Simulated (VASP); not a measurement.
# P in VASP: single point with PBEsol

Aim: the single point of P with PBEsol.

All numbers are computed with VASP 6.6.1; they aren't measurements. Logs are shortened: lines on timing, memory, paths and dates and some standing lists are left out, and cuts for length are marked.

### Step 1. The cell of the first run

The cell holds a slab with vacuum, 8 atoms: a = 3.284 Å, b = 4.437 Å, c = 69.749 Å, α = 90.00°, β = 90.00°, γ = 90.00°.

### Step 2. Single point, PBEsol

Input file INCAR:

```
SYSTEM = P
  ALGO = Normal
  EDIFF = 1E-6
  ENCUT = 520
  GGA = PS
  ISIF = 2
  ISMEAR = 0
  LASPH = .TRUE.
  LCHARG = .FALSE.
  LREAL = .FALSE.
  LWAVE = .FALSE.
  NBANDS = 30
  NELM = 60
  PREC = Accurate
  SIGMA = 0.05
```

Input file KPOINTS:

```
k-points
0
G
  8 6 1
  0 0 0
```

Input file POSCAR:

```
P
1.0
   -3.2843671164      0.0000000000      0.0000000000
    0.0000000000      0.0000000000     -4.4369101505
    0.0000000000    -69.7494942429      0.0000000000
P
8
Direct
    0.0000000000      0.4173798676      0.0151561881
    0.0000000000      0.4173798676      0.5151561881
    0.0000000000      0.5826201324      0.4848438119
    0.0000000000      0.5826201324      0.9848438119
    0.5000000000      0.9173798676      0.4848438119
    0.5000000000      0.9173798676      0.9848438119
    0.5000000000      0.0826201324      0.0151561881
    0.5000000000      0.0826201324      0.5151561881
```

Potentials or basis: VASP PAW PBE potentials, release 64 (P).

On the command line:

```bash
> cat potpaw_PBE.64/P/POTCAR > POTCAR
> mpirun -np 1 vasp_std > vasp.out
```

OUTCAR:

```text
SYSTEM = P
   EDIFF = 1E-6
   ENCUT = 520
   GGA = PS
   ISIF = 2
   ISMEAR = 0
   LASPH = .TRUE.
   LREAL = .FALSE.
   NELM = 60
   PREC = Accurate

 ion  position               nearest neighbor table
   1  0.000  0.417  0.015-   7 2.21   7 2.21   4 2.24
   2  0.000  0.417  0.515-   8 2.21   8 2.21   3 2.24
   3  0.000  0.583  0.485-   5 2.21   5 2.21   2 2.24
   4  0.000  0.583  0.985-   6 2.21   6 2.21   1 2.24
   5  0.500  0.917  0.485-   3 2.21   3 2.21   8 2.24
   6  0.500  0.917  0.985-   4 2.21   4 2.21   7 2.24
   7  0.500  0.083  0.015-   1 2.21   1 2.21   6 2.24
   8  0.500  0.083  0.515-   2 2.21   2 2.21   5 2.24

  LATTYP: Found a simple orthorhombic cell.
 ALAT       =     3.2843671164
 B/A-ratio  =     1.3509178460
 C/A-ratio  =    21.2368142083

  Lattice vectors:

 A1 = (  -3.2843671164,   0.0000000000,   0.0000000000)
 A2 = (   0.0000000000,   0.0000000000,  -4.4369101505)
 A3 = (   0.0000000000, -69.7494942429,   0.0000000000)

Analysis of symmetry for initial positions (statically):
=====================================================================
 Subroutine PRICEL returns following result:

  LATTYP: Found a simple orthorhombic cell.
 ALAT       =     3.2843671164
 B/A-ratio  =     1.3509178460
 C/A-ratio  =    10.6184071042

  Lattice vectors:

 A1 = (  -3.2843671164,   0.0000000000,   0.0000000000)
 A2 = (   0.0000000000,   0.0000000000,  -4.4369101505)
 A3 = (   0.0000000000, -34.8747471214,   0.0000000000)

   2 primitive cells build up your supercell.

 Routine SETGRP: Setting up the symmetry group for a
 simple orthorhombic supercell.

 Subroutine GETGRP returns: Found  8 space group operations
 (whereof  4 operations were pure point group operations)
 out of a pool of  8 trial point group operations.

The static configuration has the point symmetry C_2h.
 The point group associated with its full space group is D_2h.

Analysis of symmetry for dynamics (positions and initial velocities):
=====================================================================
 Subroutine PRICEL returns following result:

  LATTYP: Found a simple orthorhombic cell.
 ALAT       =     3.2843671164
 B/A-ratio  =     1.3509178460
 C/A-ratio  =    10.6184071042

  Lattice vectors:

 A1 = (  -3.2843671164,   0.0000000000,   0.0000000000)
 A2 = (   0.0000000000,   0.0000000000,  -4.4369101505)
 A3 = (   0.0000000000, -34.8747471214,   0.0000000000)

   2 primitive cells build up your supercell.

 Routine SETGRP: Setting up the symmetry group for a
 simple orthorhombic supercell.

 Subroutine GETGRP returns: Found  8 space group operations
 (whereof  4 operations were pure point group operations)
 out of a pool of  8 trial point group operations.

The dynamic configuration has the point symmetry C_2h.
 The point group associated with its full space group is D_2h.

 Subroutine INISYM returns: Found  8 space group operations
 (whereof  4 operations are pure point group operations),
 and found     2 'primitive' translations

----------------------------------------------------------------------------------------

                                     Primitive cell

  volume of cell :     508.2102

  direct lattice vectors                    reciprocal lattice vectors
    -3.284367116  0.000000000  0.000000000    -0.304472662  0.000000000  0.000000000
     0.000000000  0.000000000 -4.436910151     0.000000000  0.000000000 -0.225382071
     0.000000000-34.874747121  0.000000000     0.000000000 -0.028674043  0.000000000

  length of vectors
     3.284367116  4.436910151 34.874747121     0.304472662  0.225382071  0.028674043

  position of ions in fractional coordinates (direct lattice)
     0.000000000  0.417379868  0.030312376
     0.000000000  0.582620132  0.969687624
     0.500000000  0.917379868  0.969687624
     0.500000000  0.082620132  0.030312376

  ion indices of the primitive-cell ions
   primitive index   ion index
                 1           1
                 2           4
                 3           6
                 4           7

----------------------------------------------------------------------------------------

 KPOINTS: k-points

Automatic generation of k-mesh.
 Grid dimensions read from file:
 generate k-points for:    8    6    1

 Generating k-lattice:

  Cartesian coordinates                     Fractional coordinates (reciprocal lattice)
    -0.038059083  0.000000000  0.000000000     0.125000000  0.000000000  0.000000000
     0.000000000  0.000000000 -0.037563679     0.000000000  0.166666667  0.000000000
     0.000000000 -0.014337022  0.000000000     0.000000000  0.000000000  1.000000000

  Length of vectors
     0.038059083  0.037563679  0.014337022

  Shift w.r.t. Gamma in fractional coordinates (k-lattice)
     0.000000000  0.000000000  0.000000000

 Subroutine IBZKPT returns following result:
 ===========================================

 Found     20 irreducible k-points:

 Following reciprocal coordinates:
            Coordinates               Weight
  0.000000  0.000000  0.000000      1.000000
  0.125000  0.000000  0.000000      2.000000
  0.250000  0.000000  0.000000      2.000000
  0.375000  0.000000  0.000000      2.000000
  0.500000  0.000000  0.000000      1.000000
  0.000000  0.166667  0.000000      2.000000
[... 12 lines left out ...]
  0.375000  0.500000  0.000000      2.000000
  0.500000  0.500000  0.000000      1.000000
   k-points           NKPTS =     20   k-points in BZ     NKDIM =     20   number of bands    NBANDS=     30
   number of dos      NEDOS =    301   number of ions     NIONS =      8
   total plane-waves  NPLWV = 466560
   dimension x,y,z NGX =    24 NGY =   36 NGZ =  540
   dimension x,y,z NGXF=    48 NGYF=   72 NGZF= 1080
   ions per type =               8
   NGX,Y,Z   is equivalent  to a cutoff of  12.15, 13.49, 12.87 a.u.
   NGXF,Y,Z  is equivalent  to a cutoff of  24.30, 26.98, 25.74 a.u.
 SYSTEM =  P
   PREC   = accura    normal or accurate (medium, high low for compatibility)
   ISTART =      0    job   : 0-new  1-cont  2-samecut
   ICHARG =      2    charge: 1-file 2-atom 10-const
   ISPIN  =      1    spin polarized calculation?
   LNONCOLLINEAR =      F non collinear calculations
   LSORBIT =      F    spin-orbit coupling
   LASPH  =      T    aspherical Exc in radial PAW
   ENCUT  =  520.0 eV  38.22 Ry    6.18 a.u.   6.11  8.25129.69*2*pi/ulx,y,z
   NELM   =     60;   NELMIN=  2; NELMDL= -5     # of ELM steps
   EDIFF  = 0.1E-05   stopping-criterion for ELM
   LREAL  =      F    real-space projection
   EDIFFG = 0.1E-04   stopping-criterion for IOM
   NSW    =      0    number of steps for IOM
   IBRION =     -1    ionic relax: 0-MD 1-quasi-New 2-CG
   NFREE  =      0    steps in history (QN), initial steepest desc. (CG)
   ISIF   =      2    stress and relaxation
   ISYM   =      2    0-nonsym 1-usesym 2-fastsym
   POTIM  = 0.5000    time-step for ionic-motion
   TEBEG  =    0.0;   TEEND  =   0.0 temperature during run
   PSTRESS=    0.0 pullay stress
   NELECT =      40.0000    total number of electrons
   NUPDOWN=      -1.0000    fix difference up-down
   EMIN   =  10.00;   EMAX   =-10.00  energy-range for DOS
   EFERMI =   0.00;   METHOD = LEGACY
   ISMEAR =     0;   SIGMA  =   0.05  broadening in eV -4-tet -1-fermi 0-gaus
   EFERMI_NEDOS =   21; number of points for ismear=-14 and -15
   IALGO  =     38    algorithm
   IMIX   =      4    mixing-type and parameters
     AMIX     =   0.40;   BMIX     =  1.00
     AMIX_MAG =   1.60;   BMIX_MAG =  1.00
  volume/ion in A,a.u.               =     127.05       857.39
  Fermi-wavevector in a.u.,A,eV,Ry     =   0.556848  1.052291  4.218897  0.310080
  Thomas-Fermi vector in A             =   1.591191
   LORBIT       =      0    0 simple, 1 ext, 2 COOP (PROOUT), +10 PAW based schemes
   GGA     = PS    functional components
   LHFCALC =     F    Hartree Fock is set to
   AEXX    =    0.0000 exact exchange contribution
   IVDW    =     0    specifies the selected vdW correction
   LEPSILON=     F    determine dielectric tensor
   LRPA    =     F    only Hartree local field effects (RPA)
 non-spin polarized calculation
 Gauss-broadening in eV      SIGMA  =   0.05
  energy-cutoff  :      520.00
  volume of cell :     1016.42
 maximum number of plane-waves:     27484
   NGX = 13   NGY = 17   NGZ =259

 number of electron      39.9999998 magnetization

 Free energy of the ion-electron system (eV)
  ---------------------------------------------------
  ext. energy  EPLUGINS =         0.00000000
  ---------------------------------------------------
  free energy    TOTEN  =       -45.68123019 eV

  energy without entropy =      -45.68123019  energy(sigma->0) =      -45.68123019

 E-fermi :  -3.0166     XC(G=0):  -1.8036

 val. band max:       -3.2952950328   @ k =   0.0000   0.0000   0.0000
 cond. band min:      -2.5779505502   @ k =   0.0000   0.0000   0.0000
 fundamental gap:      0.7173444826
 Fermi energy:        -3.0166321107

 k-point     1 :       0.0000    0.0000    0.0000
  band No.  band energies     occupation
      1     -18.5214      2.00000
      2     -18.5214      2.00000
      3     -15.8687      2.00000
      4     -15.8687      2.00000
      5     -12.3455      2.00000
      6     -12.3455      2.00000
[... 22 lines left out ...]
     29       1.1069      0.00000
     30       1.1070      0.00000

 k-point     2 :       0.1250    0.0000    0.0000
  band No.  band energies     occupation
      1     -18.3325      2.00000
      2     -18.3325      2.00000
      3     -15.6724      2.00000
      4     -15.6724      2.00000
      5     -12.4566      2.00000
      6     -12.4566      2.00000
[... 22 lines left out ...]
     29       1.2925      0.00000
     30       1.2926      0.00000

 k-point     3 :       0.2500    0.0000    0.0000
  band No.  band energies     occupation
      1     -17.7713      2.00000
      2     -17.7713      2.00000
      3     -15.0864      2.00000
      4     -15.0864      2.00000
      5     -13.0396      2.00000
      6     -13.0396      2.00000
[... 550 lines left out ...]
     29       2.3713      0.00000
     30       2.3713      0.00000

 k-point    20 :       0.5000    0.5000    0.0000
  band No.  band energies     occupation
      1     -15.2027      2.00000
      2     -15.2027      2.00000
      3     -15.2027      2.00000
      4     -15.2027      2.00000
      5     -13.1582      2.00000
      6     -13.1582      2.00000
[... 22 lines left out ...]
     29       2.3173      0.00000
     30       2.3173      0.00000

------------------------ aborting loop because EDIFF is reached ----------------------------------------

  FORCE on cell =-STRESS in cart. coord.  units (eV):
  Direction    XX          YY          ZZ          XY          YZ          ZX
  --------------------------------------------------------------------------------------
  -------------------------------------------------------------------------------------
  Total       -0.0143091     -0.1906067     -0.1097934      0.0000000      0.0000000      0.0000000
  in kB       -0.0225554     -0.3004521     -0.1730666      0.0000000      0.0000000      0.0000000
  external PRESSURE =      -0.1653580 kB  Pullay stress =       0.0000000 kB

 VOLUME and BASIS-vectors are now :
 -----------------------------------------------------------------------------
  energy-cutoff  :      520.00
  volume of cell :     1016.42
      direct lattice vectors                 reciprocal lattice vectors
    -3.284367116  0.000000000  0.000000000    -0.304472662  0.000000000  0.000000000
     0.000000000  0.000000000 -4.436910151     0.000000000  0.000000000 -0.225382071
     0.000000000-69.749494243  0.000000000     0.000000000 -0.014337022  0.000000000

 POSITION                                       TOTAL-FORCE (eV/Angst)
 -----------------------------------------------------------------------------------
      0.00000     -1.05714     -1.85188        -0.000000      0.019176      0.009965
      0.00000    -35.93188     -1.85188        -0.000000      0.019176      0.009965
      0.00000    -33.81761     -2.58503         0.000000     -0.019176     -0.009965
      0.00000    -68.69236     -2.58503        -0.000000     -0.019176     -0.009965
     -1.64218    -33.81761     -4.07033        -0.000000     -0.019176      0.009965
     -1.64218    -68.69236     -4.07033        -0.000000     -0.019176      0.009965
     -1.64218     -1.05714     -0.36658         0.000000      0.019176     -0.009965
     -1.64218    -35.93188     -0.36658         0.000000      0.019176     -0.009965
 -----------------------------------------------------------------------------------
    total drift:                                0.000000     -0.000000      0.000000

  FREE ENERGIE OF THE ION-ELECTRON SYSTEM (eV)
  ---------------------------------------------------
  free  energy   TOTEN  =       -45.6812301874 eV

  energy  without entropy=      -45.6812301874  energy(sigma->0) =      -45.68123019
```

Run time: 24 min. Hardware: 1 thread of Intel Xeon Platinum 8175M at 2.50GHz (Skylake/Cascade Lake), shared host; peak memory 1.1 GiB.

What came out:

```yaml
Free_energy: -45.6812 eV
Largest_force: 0.022 eV/Å
Band_gap_on_the_k_mesh: 0.72 eV
```

Forces in eV/Å, atoms in the order of the input:
```
P    0.000  0.019  0.010
P    0.000  0.019  0.010
P    0.000 -0.019 -0.010
P    0.000 -0.019 -0.010
P    0.000 -0.019  0.010
P    0.000 -0.019  0.010
P    0.000  0.019 -0.010
P    0.000  0.019 -0.010
```

Caveat: there is no dipole correction, which matters where the two faces differ; the PAW data sets were made with another functional, which shifts forces and pressure a little.
